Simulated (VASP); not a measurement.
Here is a VASP 6.6.1 calculation.

File INCAR:

```
SYSTEM = In
PREC     = Accurate       ! precision mode
ENCUT    = 520            ! plane-wave cutoff, eV
EDIFF    = 1E-6           ! SCF threshold, eV
ISMEAR   = 0              ! smearing method
SIGMA    = 0.1            ! smearing width, eV
LREAL    = .False.        ! projectors in reciprocal space
LASPH    = .True.         ! aspherical terms in the spheres
NELM     = 100            ! most SCF steps
ALGO     = Fast           ! electronic algorithm
ISIF     = 2              ! what is computed and relaxed
LWAVE    = .False.        ! write WAVECAR
LCHARG   = .False.        ! write CHGCAR
GGA      = PE             ! functional
NBANDS   = 12             ! bands
```

KPOINTS

```
regular mesh
0
Gamma
  6 6 6
  0 0 0
```

File POSCAR:

```
In
1.0
   -1.6647909954      1.6647909954      2.4130392221
    1.6647909954     -1.6647909954      2.4130392221
    1.6647909954      1.6647909954     -2.4130392221
In
1
Direct
    0.0000000000      0.0000000000      0.0000000000
```

Potentials or basis: VASP PAW PBE potentials, release 64 (In_d).

Command:

```bash
$ cat potpaw_PBE.64/In_d/POTCAR > POTCAR
$ mpirun -np 1 vasp_std > vasp.out
```

Q: Estimate the pressure.

A: -0.2 GPa.

Caveat: the k points lie up to 0.44 Å⁻¹ apart.

Cost: the PBE single point behind this took 36 s on one MPI rank of AMD EPYC 7R13 (Zen 3). The host was shared, so the time is rough.
